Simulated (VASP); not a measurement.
# HoTeI (P-6m2) in VASP: a series of runs

HoTeI is run at these levels: PBE; tasks: single point.

Program: VASP 6.6.1. These are calculated values, not measurements. Logs are shortened: lines on timing, memory, paths and dates and some standing lists are left out, and cuts for length are marked.

### Step 1. The cell of the first run

Symmetry: P-6m2, No. 187, hexagonal system. Conventional cell: a = 5.572 Å, b = 5.572 Å, c = 3.427 Å, α = 90.00°, β = 90.00°, γ = 120.00°. Ho (site symmetry -6m2) has 2 Ho at 3.43 Å and 6 Te at 3.64 Å and 6 I at 3.64 Å within 4.5 Å. Within 4.2 Å of Te (site symmetry -6m2) lie 3 I at 3.22 Å and 2 Te at 3.43 Å and 6 Ho at 3.64 Å. Within 4.2 Å of I (site symmetry -6m2) lie 3 Te at 3.22 Å and 2 I at 3.43 Å and 6 Ho at 3.64 Å.

The cell was generated, and may not be a known phase.

### Step 2. Single point, PBE

INCAR reads:

```
SYSTEM = HoTeI
PREC     = Accurate       ! precision mode
ENCUT    = 500            ! plane-wave cutoff, eV
EDIFF    = 1E-6           ! SCF threshold, eV
ISMEAR   = 0              ! smearing method
SIGMA    = 0.1            ! smearing width, eV
LREAL    = .FALSE.        ! projectors in reciprocal space
LASPH    = .TRUE.         ! aspherical terms in the spheres
NELM     = 200            ! most SCF steps
ALGO     = Normal         ! electronic algorithm
ISIF     = 2              ! what is computed and relaxed
LWAVE    = .FALSE.        ! write WAVECAR
LCHARG   = .FALSE.        ! write CHGCAR
GGA      = PE             ! functional
NBANDS   = 18             ! bands
GGA_COMPAT= .FALSE.      
LMAXMIX  = 6              ! l up to which the mixer works
```

KPOINTS reads:

```
Automatic mesh
0
G
  6 6 4
  0 0 0
```

POSCAR reads:

```
HoTeI
1.0
    5.5720645896      0.0000000034      0.0000000000
   -2.7860322977      4.8255494844      0.0000000000
    0.0000000000      0.0000000000      3.4268548033
Ho Te I
1 1 1
Direct
    0.6666666667      0.3333333333      0.0000000000
    0.0000000000      0.0000000000      0.5000000000
    0.3333333333      0.6666666667      0.5000000000
```

Potentials or basis: VASP PAW PBE potentials, release 64 (Ho_3, Te, I), 4f in core.

Started as:

```console
$ cat potpaw_PBE.64/Ho_3/POTCAR potpaw_PBE.64/Te/POTCAR potpaw_PBE.64/I/POTCAR > POTCAR
$ mpirun -np 1 vasp_std > vasp.out
```

OUTCAR:

```text
SYSTEM = HoTeI
   PREC = Accurate
   ENCUT = 500
   EDIFF = 1E-6
   ISMEAR = 0
   LREAL = .FALSE.
   LASPH = .TRUE.
   NELM = 200
   ISIF = 2
   GGA = PE

 ion  position               nearest neighbor table
   1  0.667  0.333  0.000-   2 3.64   2 3.64   3 3.64   3 3.64   3 3.64   3 3.64   2 3.64   2 3.64
                             2 3.64   2 3.64   3 3.64   3 3.64
   2  0.000  0.000  0.500-   3 3.22   3 3.22   3 3.22   1 3.64   1 3.64   1 3.64   1 3.64   1 3.64
                             1 3.64
   3  0.333  0.667  0.500-   2 3.22   2 3.22   2 3.22   1 3.64   1 3.64   1 3.64   1 3.64   1 3.64
                             1 3.64

  LATTYP: Found a hexagonal cell.
 ALAT       =     5.5720645896
 C/A-ratio  =     0.6150062958

  Lattice vectors:

 A1 = (   5.5720645896,   0.0000000034,   0.0000000000)
 A2 = (  -2.7860322977,   4.8255494844,   0.0000000000)
 A3 = (   0.0000000000,   0.0000000000,   3.4268548033)

Analysis of symmetry for initial positions (statically):
=====================================================================
 Subroutine PRICEL returns:
 Original cell was already a primitive cell.

 Routine SETGRP: Setting up the symmetry group for a
 hexagonal supercell.

 Subroutine GETGRP returns: Found 12 space group operations
 (whereof 12 operations were pure point group operations)
 out of a pool of 24 trial point group operations.

The static configuration has the point symmetry D_3h.

Analysis of symmetry for dynamics (positions and initial velocities):
=====================================================================
 Subroutine PRICEL returns:
 Original cell was already a primitive cell.

 Routine SETGRP: Setting up the symmetry group for a
 hexagonal supercell.

 Subroutine GETGRP returns: Found 12 space group operations
 (whereof 12 operations were pure point group operations)
 out of a pool of 24 trial point group operations.

The dynamic configuration has the point symmetry D_3h.

 Subroutine INISYM returns: Found 12 space group operations
 (whereof 12 operations are pure point group operations),
 and found     1 'primitive' translations

----------------------------------------------------------------------------------------

                                     Primitive cell

  volume of cell :      92.1422

  direct lattice vectors                    reciprocal lattice vectors
     5.572064590  0.000000003  0.000000000     0.179466692  0.103615143  0.000000000
    -2.786032298  4.825549484  0.000000000    -0.000000000  0.207230286  0.000000000
     0.000000000  0.000000000  3.426854803     0.000000000  0.000000000  0.291812772

  length of vectors
     5.572064590  5.572064590  3.426854803     0.207230286  0.207230286  0.291812772

  position of ions in fractional coordinates (direct lattice)
     0.666666667  0.333333333  0.000000000
     0.000000000  0.000000000  0.500000000
     0.333333333  0.666666667  0.500000000

  ion indices of the primitive-cell ions
   primitive index   ion index
                 1           1
                 2           2
                 3           3

----------------------------------------------------------------------------------------

 KPOINTS: Automatic mesh

Automatic generation of k-mesh.
 Grid dimensions read from file:
 generate k-points for:    6    6    4

 Generating k-lattice:

  Cartesian coordinates                     Fractional coordinates (reciprocal lattice)
     0.029911115  0.017269191  0.000000000     0.166666667 -0.000000000  0.000000000
    -0.000000000  0.034538381  0.000000000     0.000000000  0.166666667  0.000000000
     0.000000000  0.000000000  0.072953193     0.000000000  0.000000000  0.250000000

  Length of vectors
     0.034538381  0.034538381  0.072953193

  Shift w.r.t. Gamma in fractional coordinates (k-lattice)
     0.000000000  0.000000000  0.000000000

 Subroutine IBZKPT returns following result:
 ===========================================

 Found     21 irreducible k-points:

 Following reciprocal coordinates:
            Coordinates               Weight
  0.000000  0.000000  0.000000      1.000000
  0.166667 -0.000000  0.000000      6.000000
  0.333333 -0.000000  0.000000      6.000000
  0.500000  0.000000  0.000000      3.000000
  0.166667  0.166667  0.000000      6.000000
  0.333333  0.166667  0.000000     12.000000
[... 13 lines left out ...]
  0.333333  0.166667  0.500000     12.000000
  0.333333  0.333333  0.500000      2.000000
   k-points           NKPTS =     21   k-points in BZ     NKDIM =     21   number of bands    NBANDS=     18
   number of dos      NEDOS =    301   number of ions     NIONS =      3
   total plane-waves  NPLWV =  49392
   dimension x,y,z NGX =    42 NGY =   42 NGZ =   28
   dimension x,y,z NGXF=    84 NGYF=   84 NGZF=   56
   ions per type =               1   1   1
   NGX,Y,Z   is equivalent  to a cutoff of  12.53, 12.53, 13.58 a.u.
   NGXF,Y,Z  is equivalent  to a cutoff of  25.06, 25.06, 27.17 a.u.
 SYSTEM =  HoTeI
   PREC   = accura    normal or accurate (medium, high low for compatibility)
   ISTART =      0    job   : 0-new  1-cont  2-samecut
   ICHARG =      2    charge: 1-file 2-atom 10-const
   ISPIN  =      1    spin polarized calculation?
   LNONCOLLINEAR =      F non collinear calculations
   LSORBIT =      F    spin-orbit coupling
   LASPH  =      T    aspherical Exc in radial PAW
   ENCUT  =  500.0 eV  36.75 Ry    6.06 a.u.  10.16 10.16  6.25*2*pi/ulx,y,z
   NELM   =    200;   NELMIN=  2; NELMDL= -5     # of ELM steps
   EDIFF  = 0.1E-05   stopping-criterion for ELM
   LREAL  =      F    real-space projection
   EDIFFG = 0.1E-04   stopping-criterion for IOM
   NSW    =      0    number of steps for IOM
   IBRION =     -1    ionic relax: 0-MD 1-quasi-New 2-CG
   NFREE  =      0    steps in history (QN), initial steepest desc. (CG)
   ISIF   =      2    stress and relaxation
   ISYM   =      2    0-nonsym 1-usesym 2-fastsym
   POTIM  = 0.5000    time-step for ionic-motion
   TEBEG  =    0.0;   TEEND  =   0.0 temperature during run
   PSTRESS=    0.0 pullay stress
   NELECT =      22.0000    total number of electrons
   NUPDOWN=      -1.0000    fix difference up-down
   EMIN   =  10.00;   EMAX   =-10.00  energy-range for DOS
   EFERMI =   0.00;   METHOD = LEGACY
   ISMEAR =     0;   SIGMA  =   0.10  broadening in eV -4-tet -1-fermi 0-gaus
   EFERMI_NEDOS =   21; number of points for ismear=-14 and -15
   IALGO  =     38    algorithm
   IMIX   =      4    mixing-type and parameters
     AMIX     =   0.40;   BMIX     =  1.00
     AMIX_MAG =   1.60;   BMIX_MAG =  1.00
  volume/ion in A,a.u.               =      30.71       207.27
  Fermi-wavevector in a.u.,A,eV,Ry     =   1.015616  1.919236 14.034080  1.031476
  Thomas-Fermi vector in A             =   2.148912
   LORBIT       =      0    0 simple, 1 ext, 2 COOP (PROOUT), +10 PAW based schemes
   GGA     = PE    functional components
   LHFCALC =     F    Hartree Fock is set to
   AEXX    =    0.0000 exact exchange contribution
   IVDW    =     0    specifies the selected vdW correction
   LEPSILON=     F    determine dielectric tensor
   LRPA    =     F    only Hartree local field effects (RPA)
 non-spin polarized calculation
 Gauss-broadening in eV      SIGMA  =   0.10
  energy-cutoff  :      500.00
  volume of cell :       92.14
 maximum number of plane-waves:      2360
 NGX is ok and might be reduce to    42
   NGX = 21   NGY = 21   NGZ = 13

 number of electron      22.0000001 magnetization

 Free energy of the ion-electron system (eV)
  ---------------------------------------------------
  ext. energy  EPLUGINS =         0.00000000
  ---------------------------------------------------
  free energy    TOTEN  =       -10.09294408 eV

  energy without entropy =      -10.08657195  energy(sigma->0) =      -10.08975802

 E-fermi :   6.5525     XC(G=0):  -9.7415

 val. band max:        6.5084616080   @ k =   0.3333   0.3333   0.2500
 cond. band min:       6.5681000847   @ k =   0.5000   0.0000   0.5000
 fundamental gap:      0.0596384767
 Fermi energy:         6.5525000767

 k-point     1 :       0.0000    0.0000    0.0000
  band No.  band energies     occupation
      1     -19.2016      2.00000
      2     -19.2016      2.00000
      3     -18.8508      2.00000
      4      -8.1586      2.00000
      5      -4.8504      2.00000
      6       0.8818      2.00000
[... 10 lines left out ...]
     17       9.3508      0.00000
     18      12.2534      0.00000

 k-point     2 :       0.1667   -0.0000    0.0000
  band No.  band energies     occupation
      1     -19.2029      2.00000
      2     -19.2019      2.00000
      3     -18.8508      2.00000
      4      -8.0781      2.00000
      5      -5.0383      2.00000
      6       0.8177      2.00000
[... 10 lines left out ...]
     17       9.5020      0.00000
     18      11.7012      0.00000

 k-point     3 :       0.3333   -0.0000    0.0000
  band No.  band energies     occupation
      1     -19.2056      2.00000
      2     -19.2024      2.00000
      3     -18.8506      2.00000
      4      -7.8963      2.00000
      5      -5.3991      2.00000
      6       0.7040      2.00000
[... 10 lines left out ...]
     17       9.8966      0.00000
     18      11.0821      0.00000

 k-point     4 :       0.5000    0.0000    0.0000
  band No.  band energies     occupation
      1     -19.2069      2.00000
      2     -19.2027      2.00000
      3     -18.8506      2.00000
      4      -7.7909      2.00000
      5      -5.5802      2.00000
      6       0.6528      2.00000
[... 312 lines left out ...]
      4      -6.9954      2.00000
      5      -4.0978      2.00000
      6       0.3779      2.00000
[... 10 lines left out ...]
     17       9.8191      0.00000
     18      10.5202      0.00000

 k-point    20 :       0.3333    0.1667    0.5000
  band No.  band energies     occupation
      1     -19.2587      2.00000
      2     -19.1591      2.00000
      3     -19.1577      2.00000
      4      -6.8938      2.00000
      5      -4.3721      2.00000
      6       0.7177      2.00000
[... 10 lines left out ...]
     17       9.7422      0.00000
     18      10.0041      0.00000

 k-point    21 :       0.3333    0.3333    0.5000
  band No.  band energies     occupation
      1     -19.2585      2.00000
      2     -19.1586      2.00000
      3     -19.1586      2.00000
      4      -6.8547      2.00000
      5      -4.4705      2.00000
      6       0.8396      2.00000
[... 10 lines left out ...]
     17       9.3891      0.00000
     18      11.2428      0.00000

------------------------ aborting loop because EDIFF is reached ----------------------------------------

  FORCE on cell =-STRESS in cart. coord.  units (eV):
  Direction    XX          YY          ZZ          XY          YZ          ZX
  --------------------------------------------------------------------------------------
  -------------------------------------------------------------------------------------
  Total        0.1511735      0.1511735     -0.0947519      0.0000000     -0.0000000      0.0000000
  in kB        2.6286196      2.6286196     -1.6475543      0.0000000     -0.0000000      0.0000000
  external PRESSURE =       1.2032283 kB  Pullay stress =       0.0000000 kB

 VOLUME and BASIS-vectors are now :
 -----------------------------------------------------------------------------
  energy-cutoff  :      500.00
  volume of cell :       92.14
      direct lattice vectors                 reciprocal lattice vectors
     5.572064590  0.000000003  0.000000000     0.179466692  0.103615143  0.000000000
    -2.786032298  4.825549484  0.000000000    -0.000000000  0.207230286  0.000000000
     0.000000000  0.000000000  3.426854803     0.000000000  0.000000000  0.291812772

 POSITION                                       TOTAL-FORCE (eV/Angst)
 -----------------------------------------------------------------------------------
      2.78603      1.60852      0.00000        -0.000000      0.000000      0.000000
      0.00000      0.00000      1.71343         0.000000      0.000000      0.000000
     -0.00000      3.21703      1.71343         0.000000     -0.000000      0.000000
 -----------------------------------------------------------------------------------
    total drift:                                0.000000     -0.000000      0.000000

  FREE ENERGIE OF THE ION-ELECTRON SYSTEM (eV)
  ---------------------------------------------------
  free  energy   TOTEN  =       -10.0929440802 eV

  energy  without entropy=      -10.0865719540  energy(sigma->0) =      -10.08975802
```

Run time: 18 s. Hardware: 1 thread of AMD EPYC 9R45 (Zen 5), shared host; peak memory 0.2 GiB.

Results:

- Free energy: -10.0929 eV
- Pressure: 0.1 GPa
- Band gap on the k mesh: zero (bands 11 and 12 overlap by 0.32 eV)

Caveat: the k points lie up to 0.46 Å⁻¹ apart; spin-orbit coupling is left out, which moves the levels of the heavy elements; the 4f electrons are frozen in the core, so they carry no moment and show no levels; the run has no spin polarisation.

### Step 3. Single point, PBE

This run uses another cell than the first one, of 34.66 Å³/atom.

INCAR reads:

```
SYSTEM = HoTeI
ALGO     = Normal         ! electronic algorithm
EDIFF    = 1E-6           ! SCF threshold, eV
ENCUT    = 500            ! plane-wave cutoff, eV
GGA      = PE             ! functional
GGA_COMPAT= .False.      
ISIF     = 2              ! what is computed and relaxed
ISMEAR   = 0              ! smearing method
LASPH    = .True.         ! aspherical terms in the spheres
LCHARG   = .True.         ! write CHGCAR
LELF     = .True.         ! ELF
LMAXMIX  = 6              ! l up to which the mixer works
LREAL    = .False.        ! projectors in reciprocal space
LVHAR    = .True.       
LWAVE    = .False.        ! write WAVECAR
NBANDS   = 18             ! bands
NELM     = 200            ! most SCF steps
PREC     = Accurate       ! precision mode
SIGMA    = 0.1            ! smearing width, eV
```

KPOINTS reads:

```
k-points
0
Gamma
  6 6 4
  0 0 0
```

POSCAR reads:

```
HoTeI
1.0
    4.7765869700      0.0000000000      0.0000000000
   -2.3882934900      4.1366456600      0.0000000000
    0.0000000000      0.0000000000      5.2623301800
Ho Te I
1 1 1
Direct
    0.6666666700      0.3333333300      0.0000000000
    0.0000000000      0.0000000000      0.5000000000
    0.3333333300      0.6666666700      0.5000000000
```

Potentials or basis: VASP PAW PBE potentials, release 64 (Ho_3, Te, I), 4f in core.

Started as:

```console
$ cat potpaw_PBE.64/Ho_3/POTCAR potpaw_PBE.64/Te/POTCAR potpaw_PBE.64/I/POTCAR > POTCAR
$ mpirun -np 1 vasp_std > vasp.out
```

Wall time 23 s (1 thread of AMD EPYC 9R45 (Zen 5), shared host); peak memory 0.21 GiB.

It converged, with:

* Free energy: -6.6227 eV
* Pressure: 7.3 GPa
* Band gap on the k mesh: zero (bands 11 and 12 overlap by 1.57 eV)

Stress tensor (GPa, compression positive):
```
14.44  0.00  0.00
 0.00 14.44  0.00
 0.00  0.00 -7.08
```

Levels at points of the mesh, in eV from the Fermi level:
```tsv
k point	band 9	band 10	band 11	band 12	band 13	band 14
(0.00, 0.00, 0.00)	-2.25	-1.62	-1.62	-0.69	-0.01	0.93
(0.50, 0.00, 0.00)	-2.77	-0.61	0.36	0.46	0.79	0.87
(0.00, 0.00, 0.50)	-2.09	-2.09	-1.31	0.24	0.24	0.36
(0.50, 0.00, 0.50)	-3.88	0.29	0.32	1.24	1.26	1.29
```

Caveat: the stress differs along the axes, from -7 to 14 GPa; spin-orbit coupling is left out, which moves the levels of the heavy elements; the 4f electrons are frozen in the core, so they carry no moment and show no levels; the run has no spin polarisation.

### Step 4. Single point, PBE

This run uses another cell than the first one, of 31.15 Å³/atom.

INCAR reads:

```
SYSTEM = HoTeI
PREC     = Accurate       ! precision mode
ENCUT    = 500            ! plane-wave cutoff, eV
EDIFF    = 1E-6           ! SCF threshold, eV
ISMEAR   = 0              ! smearing method
SIGMA    = 0.1            ! smearing width, eV
LREAL    = .False.        ! projectors in reciprocal space
LASPH    = .True.         ! aspherical terms in the spheres
NELM     = 200            ! most SCF steps
ALGO     = Normal         ! electronic algorithm
ISIF     = 2              ! what is computed and relaxed
LWAVE    = .False.        ! write WAVECAR
LCHARG   = .True.         ! write CHGCAR
GGA      = PE             ! functional
LELF     = .True.         ! ELF
LVHAR    = .True.       
NBANDS   = 18             ! bands
GGA_COMPAT= .False.      
LMAXMIX  = 6              ! l up to which the mixer works
```

KPOINTS reads:

```
Automatic mesh
0
Gamma
  6 6 6
  0 0 0
```

POSCAR reads:

```
HoTeI
1.0
    5.5574440495      0.0000000000      0.0000000000
   -2.7787220248      4.8128877270      0.0000000000
    0.0000000000      0.0000000000      3.4933955867
Ho Te I
1 1 1
Direct
    0.6666666667      0.3333333333      0.0000000000
    0.0000000000      0.0000000000      0.5000000000
    0.3333333333      0.6666666667      0.5000000000
```

Started as:

```console
$ cat potpaw_PBE.64/Ho_3/POTCAR potpaw_PBE.64/Te/POTCAR potpaw_PBE.64/I/POTCAR > POTCAR
$ mpirun -np 1 vasp_std > vasp.out
```

Wall time 29 s (1 thread of AMD EPYC 9R45 (Zen 5), shared host); peak memory 0.21 GiB.

The run converged. Its results:

```
Free energy            : -10.0110 eV
Pressure               : 0.0 GPa
Band gap on the k mesh : zero (bands 11 and 12 overlap by 0.58 eV)
```

Stress tensor (GPa, compression positive):
```
 0.07  0.00  0.00
 0.00  0.07  0.00
 0.00  0.00 -0.06
```

Levels at points of the mesh, in eV from the Fermi level:
```
           k point  band 7  band 8  band 9  band 10  band 11  band 12  band 13  band 14  band 15  band 16
(0.00, 0.00, 0.00)   -5.46   -2.30   -2.30    -1.69    -1.45     1.10     1.34     2.70     2.70     2.84
(0.50, 0.00, 0.00)   -5.37   -1.74   -1.40    -1.33    -0.68     0.65     1.31     2.52     2.75     3.20
(0.00, 0.00, 0.50)   -4.33   -4.33   -3.35    -2.35    -2.35     0.38     0.38     2.87     3.14     3.14
(0.50, 0.00, 0.50)   -5.08   -4.44   -3.75    -1.04     0.21     0.32     1.41     1.44     1.53     2.14
```

Caveat: spin-orbit coupling is left out, which moves the levels of the heavy elements; the 4f electrons are frozen in the core, so they carry no moment and show no levels; the run has no spin polarisation. Spin polarisation is off, so any magnetic state and its effect on volume and gap are missing.

### Step 5. Summary

| cell | k mesh | gap on the mesh (eV) | pressure (GPa) |
| --- | --- | --- | --- |
| a = 5.572, b = 5.572, c = 3.427 Å, angles 90.0, 90.0, 120.0°, 3 atoms | 6 × 6 × 4 | none | 0.1 |
| a = 4.777, b = 4.777, c = 5.262 Å, angles 90.0, 90.0, 120.0°, 3 atoms | 6 × 6 × 4 | none | 7.3 |
| a = 5.557, b = 5.557, c = 3.493 Å, angles 90.0, 90.0, 120.0°, 3 atoms | 6 × 6 × 6 | none | 0.0 |

Alike in all rows: task single point; level PBE; potentials or basis VASP PAW PBE potentials, release 64 (Ho_3, Te, I), 4f in core; no spin polarisation; cutoff (eV) 500; smearing gaussian 0.1 eV.

Caveats: some runs use coarse meshes; spin-orbit coupling is left out, which moves the levels of the heavy elements; the 4f electrons are frozen in the core, so they carry no moment and show no levels; the run has no spin polarisation; the stress differs along the axes, from -7 to 14 GPa (at least some runs).

Total energies depend on the potentials used, so only differences within one code and one set of settings carry meaning.

The gap in the log of VASP goes by the Fermi energy; the results here count the filled bands.